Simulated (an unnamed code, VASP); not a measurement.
# Bi2Te3: VASP beside the unnamed code

```
CELL_PARAMETERS angstrom
2.23059 1.28783 9.94667
-2.23059 1.28783 9.94667
0.00000 -2.57566 9.94667
ATOMIC_POSITIONS crystal
Bi 0.81200 0.81200 0.81200
Bi 0.40200 0.40200 0.40200
Te 0.61100 0.61100 0.61100
Te 0.20000 0.20000 0.20000
Te 0.00000 0.00000 0.00000
```

Change from the starting cell: equal xx and yy strain of +1 %.

Alike in both runs: task single point; functional PBE; k mesh 8 × 8 × 8; occupations fermi-dirac, width 0.08 eV; no spin polarisation.

|  | VASP | unnamed code |
| --- | --- | --- |
| version | VASP 6.6.1 | unnamed code |
| potentials or method | VASP PAW PBE potentials, release 64 (Bi_d, Te), cutoff 520 eV | all-electron LAPW, scalar-relativistic |

|  | VASP | unnamed code | unnamed code less VASP |
| --- | --- | --- | --- |
| pressure (GPa) | 0.6 | 0.7 | +0.05 |
| traceless stress, the component that is largest in VASP (GPa) | -0.47 | -0.47 | +0.007 |
| rms of the force components (eV/Å) | 0.440 | 0.438 | -0.0022 |

Atom by atom the forces differ by 0.003 eV/Å (rms over components). The unnamed code ran all-electron here, and VASP with PAW potentials.

Spin-orbit coupling is off throughout.

Cost of the runs:

- unnamed code: 121 s of wall time on 2 threads of an Intel Xeon Platinum 8375C (Ice Lake), started by `dft run input.yaml --threads 2 --pin off --max-ram 6144MiB --backend cpu --events-out ev --progress --plain --runs-dir out`.

Each run was timed once on a shared host, so it is rough. A time includes anything else that the run computed. The unnamed code was a development build. These times show the scale of the cost.
